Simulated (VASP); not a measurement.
# TbSbC2 (Cmmm) in VASP: notebook, part 2 of 2

VASP 6.6.1. The steps go on from the part before.

## (4) Relaxation of cell and atoms, PBE

File INCAR:

```
SYSTEM = TbSbC2
  ALGO = Normal
  EDIFF = 1E-7
  EDIFFG = -0.04
  ENCUT = 600
  GGA = PE
  GGA_COMPAT = .FALSE.
  IBRION = 2
  ISIF = 3
  ISMEAR = 0
  LASPH = .TRUE.
  LCHARG = .FALSE.
  LMAXMIX = 6
  LREAL = .FALSE.
  LWAVE = .FALSE.
  NELM = 200
  NELMIN = 4
  NSW = 90
  PREC = Accurate
  SIGMA = 0.1
```

File KPOINTS:

```
k-points
0
G
  6 6 4
  0 0 0
```

File POSCAR:

```
TbSbC2
1.0
    1.7279989400     -3.6062896100      0.0000000000
    1.7279989400      3.6062896100      0.0000000000
    0.0000000000      0.0000000000      6.8225693600
Tb Sb C
1 1 2
Direct
    0.0000000000      0.0000000000      0.5000000000
    0.5000000000      0.5000000000      0.0000000000
    0.1495920200      0.8504079800      0.0000000000
    0.8504079800      0.1495920200      0.0000000000
```

Potentials or basis: VASP PAW PBE potentials, release 64 (Tb_3, Sb, C), 4f in core.

Started as:

```
> cat potpaw_PBE.64/Tb_3/POTCAR potpaw_PBE.64/Sb/POTCAR potpaw_PBE.64/C/POTCAR > POTCAR
> mpirun -np 1 vasp_std > vasp.out
```

OUTCAR:

```text
SYSTEM = TbSbC2
   EDIFF = 1E-7
   EDIFFG = -0.04
   ENCUT = 600
   GGA = PE
   IBRION = 2
   ISIF = 3
   ISMEAR = 0
   LASPH = .TRUE.
   LREAL = .FALSE.
   NELM = 200
   NELMIN = 4
   NSW = 90
   PREC = Accurate

 ion  position               nearest neighbor table
   1  0.000  0.000  0.500-
   2  0.500  0.500  0.000-   3 2.04   4 2.04   3 2.04   4 2.04   3 2.53   4 2.53
   3  0.150  0.850  0.000-   2 2.04   2 2.04   2 2.53
   4  0.850  0.150  0.000-   2 2.04   2 2.04   2 2.53

  LATTYP: Found a base centered orthorhombic cell.
 ALAT       =     3.4559978800
 B/A-ratio  =     2.0869744341
 C/A-ratio  =     1.9741242897

  Lattice vectors:

 A1 = (   1.7279989400,  -3.6062896100,   0.0000000000)
 A2 = (   1.7279989400,   3.6062896100,   0.0000000000)
 A3 = (   0.0000000000,   0.0000000000,   6.8225693600)

Analysis of symmetry for initial positions (statically):
=====================================================================
 Subroutine PRICEL returns:
 Original cell was already a primitive cell.

 Routine SETGRP: Setting up the symmetry group for a
 base centered orthorhombic supercell.

 Subroutine GETGRP returns: Found  8 space group operations
 (whereof  8 operations were pure point group operations)
 out of a pool of  8 trial point group operations.

The static configuration has the point symmetry D_2h.

Analysis of symmetry for dynamics (positions and initial velocities):
=====================================================================
 Subroutine PRICEL returns:
 Original cell was already a primitive cell.

 Routine SETGRP: Setting up the symmetry group for a
 base centered orthorhombic supercell.

 Subroutine GETGRP returns: Found  8 space group operations
 (whereof  8 operations were pure point group operations)
 out of a pool of  8 trial point group operations.

The dynamic configuration has the point symmetry D_2h.

 Subroutine INISYM returns: Found  8 space group operations
 (whereof  8 operations are pure point group operations),
[... 119 lines left out ...]
     AMIX     =   0.40;   BMIX     =  1.00
     AMIX_MAG =   1.60;   BMIX_MAG =  1.00
  volume/ion in A,a.u.               =      21.26       143.46
  Fermi-wavevector in a.u.,A,eV,Ry     =   1.043170  1.971305 14.805907  1.088203
  Thomas-Fermi vector in A             =   2.177867
   LORBIT       =      0    0 simple, 1 ext, 2 COOP (PROOUT), +10 PAW based schemes
   GGA     = PE    functional components
   LHFCALC =     F    Hartree Fock is set to
   AEXX    =    0.0000 exact exchange contribution
   IVDW    =     0    specifies the selected vdW correction
   LEPSILON=     F    determine dielectric tensor
   LRPA    =     F    only Hartree local field effects (RPA)
 conjugate gradient relaxation of ions
 non-spin polarized calculation
 Gauss-broadening in eV      SIGMA  =   0.10
  energy-cutoff  :      600.00
  volume of cell :       85.03
 maximum number of plane-waves:      2863
   NGX = 15   NGY = 15   NGZ = 27

--------------------------------------- Ionic step        1  -------------------------------------------

 number of electron      22.0000000 magnetization

 Free energy of the ion-electron system (eV)
  ---------------------------------------------------
  ext. energy  EPLUGINS =         0.00000000
  ---------------------------------------------------
  free energy    TOTEN  =       -16.71071323 eV

  energy without entropy =      -16.69800950  energy(sigma->0) =      -16.70436137

------------------------ aborting loop because EDIFF is reached ----------------------------------------

  FORCE on cell =-STRESS in cart. coord.  units (eV):
  Direction    XX          YY          ZZ          XY          YZ          ZX
  --------------------------------------------------------------------------------------
  -------------------------------------------------------------------------------------
  Total       16.1307204      9.8618734     -7.3933791      0.0000000      0.0000000      0.0000000
  in kB      303.9361229    185.8180843   -139.3065483      0.0000000      0.0000000      0.0000000
  external PRESSURE =     116.8158863 kB  Pullay stress =       0.0000000 kB
[... 968 lines left out ...]
      4     -10.6614      2.00000
      5      -4.6364      2.00000
      6      -2.6917      2.00000
      7      -1.0597      2.00000
      8      -0.1643      2.00000
      9       2.1096      2.00000
     10       2.5372      2.00000
     11       3.8424      2.00000
     12       5.0907      0.00000
     13       6.1162      0.00000
     14       6.6772      0.00000
     15       7.2943      0.00000

 [... further k-points ...]

[... ionic steps 4 to 74 ...]

--------------------------------------- Ionic step       75  -------------------------------------------

 number of electron      21.9999999 magnetization

------------------------ aborting loop because EDIFF is reached ----------------------------------------
[... 512 lines left out ...]
--------------------------------------- Ionic step       77  -------------------------------------------

 number of electron      21.9999999 magnetization

 Free energy of the ion-electron system (eV)
  ---------------------------------------------------
  ext. energy  EPLUGINS =         0.00000000
  ---------------------------------------------------
  free energy    TOTEN  =       -23.92606753 eV

  energy without entropy =      -23.91429488  energy(sigma->0) =      -23.92018120

 E-fermi :   5.5972     XC(G=0):  -9.9937

 val. band max:        5.5741851704   @ k =   0.5000   0.1667   0.0000
 cond. band min:       5.6048124394   @ k =   0.1667   0.1667   0.5000
 fundamental gap:      0.0306272690
 Fermi energy:         5.5971507224
[... 463 lines left out ...]
  FREE ENERGIE OF THE ION-ELECTRON SYSTEM (eV)
  ---------------------------------------------------
  free  energy   TOTEN  =       -23.9260675285 eV

  energy  without entropy=      -23.9142948796  energy(sigma->0) =      -23.92018120

 reached required accuracy - stopping structural energy minimisation
```

OSZICAR:

```text
N       E                     dE             d eps       ncg     rms          rms(c)
DAV:   1     0.102724323171E+03    0.10272E+03   -0.10544E+04  1170   0.141E+03
[... 665 lines left out ...]
  60 F= -.23441535E+02 E0= -.23439368E+02  d E =-.112104E-01
       N       E                     dE             d eps       ncg     rms          rms(c)
DAV:   1    -0.234756477746E+02   -0.34112E-01   -0.16234E-01  1170   0.297E+00    0.409E-01
DAV:   2    -0.234745615431E+02    0.10862E-02   -0.42095E-03  1576   0.477E-01    0.193E-01
DAV:   3    -0.234739582633E+02    0.60328E-03   -0.12599E-03  1499   0.220E-01    0.327E-02
DAV:   4    -0.234739531225E+02    0.51408E-05   -0.89038E-05  1562   0.668E-02    0.212E-02
DAV:   5    -0.234739514118E+02    0.17107E-05   -0.46813E-06  1471   0.156E-02    0.982E-03
DAV:   6    -0.234739511628E+02    0.24900E-06   -0.11851E-06  1464   0.756E-03    0.196E-03
DAV:   7    -0.234739511809E+02   -0.18066E-0
```

CONTCAR:

```text
TbSbC2
   1.00000000000000
     2.6763740218617866   -3.0573538785420382    0.0000000000000000
     2.6763740218617857    3.0573538785420360    0.0000000000000000
     0.0000000000000000    0.0000000000000000    4.7977199592335689
  Tb              Sb              C
     1     1     2
Direct
     0.0000000000000000    0.0000000000000000    0.5000000000000000
     0.5000000000000000    0.5000000000000000    0.0000000000000000
     0.1087469704101278    0.8912530295898723    0.0000000000000000
     0.8912530295898722    0.1087469704101278    0.0000000000000000

  0.00000000E+00  0.00000000E+00  0.00000000E+00
  0.00000000E+00  0.00000000E+00  0.00000000E+00
  0.00000000E+00  0.00000000E+00  0.00000000E+00
  0.00000000E+00  0.00000000E+00  0.00000000E+00
```

Wall time 35 min (1 thread of Intel Xeon Platinum 8488C (Sapphire Rapids), shared host); peak memory 0.31 GiB.

What came out:

```yaml
Free_energy: -23.9261 eV
Relaxed_volume: 19.63 Å³/atom
Relaxed_cell: a = 4.063 Å, b = 4.063 Å, c = 4.798 Å, α = 90.00°, β = 90.00°, γ = 97.60°
Space_group_after_relaxing_to_0.1_Å: Cmmm (No. 65)
Pressure_after_relaxing: 0.1 GPa
Largest_force_after_relaxing: 0.033 eV/Å
Band_gap_on_the_k_mesh: zero (bands 11 and 12 overlap by 1.33 eV)
```

Forces in eV/Å, atoms in the order of the input:
```
Tb   0.000  0.000  0.000
Sb   0.000  0.000  0.000
C    0.000  0.033  0.000
C    0.000 -0.033  0.000
```

Final structure:
```xyz
4
Lattice="2.6764 -3.0574 0.0000 2.6764 3.0574 0.0000 0.0000 0.0000 4.7977" Properties=species:S:1:pos:R:3 pbc="T T T"
Tb    0.0000    0.0000    2.3989
Sb    2.6764    0.0000    0.0000
C     2.6764    2.3924    0.0000
C     2.6764   -2.3924    0.0000
```

Caveat: a cell axis changed by over 15 % at a fixed basis, so the end point is rough; spin-orbit coupling is left out, which moves the levels of the heavy elements; the 4f electrons are frozen in the core, so they carry no moment and show no levels. Spin polarisation is off, so any magnetic state and its effect on volume and gap are missing.

## (5) Summary

| task | cell | gap on the mesh (eV) | pressure (GPa) | largest force (eV/Å) |
| --- | --- | --- | --- | --- |
| single point | a = 3.999, b = 3.999, c = 6.823 Å, angles 90.0, 90.0, 128.8°, 4 atoms, atomic positions A | none | 11.7 | 3.04 |
| single point | a = 4.270, b = 4.270, c = 4.715 Å, 4 atoms, atomic positions B | none | 0.3 | 0.07 |
| relaxation of cell and atoms | relaxed from a = 3.999, b = 3.999, c = 6.823 Å, angles 90.0, 90.0, 128.8°, 4 atoms, atomic positions A | none | 0.1 | 0.03 |

Alike in all rows: level PBE; potentials or basis VASP PAW PBE potentials, release 64 (Tb_3, Sb, C), 4f in core; no spin polarisation; k mesh 6 × 6 × 4; cutoff (eV) 600; smearing gaussian 0.1 eV.

Caveats: spin-orbit coupling is left out, which moves the levels of the heavy elements; the 4f electrons are frozen in the core, so they carry no moment and show no levels; the stress differs along the axes, from -14 to 30 GPa (at least some runs); forces of over 1 eV/Å act on the atoms, so gaps and moduli don't describe the material at rest (at least some runs); a cell axis changed by over 15 % at a fixed basis, so the end point is rough (at least some runs).

Total energies depend on the potentials used, so only differences within one code and one set of settings carry meaning.

The gap in the log of VASP goes by the Fermi energy; the results here count the filled bands.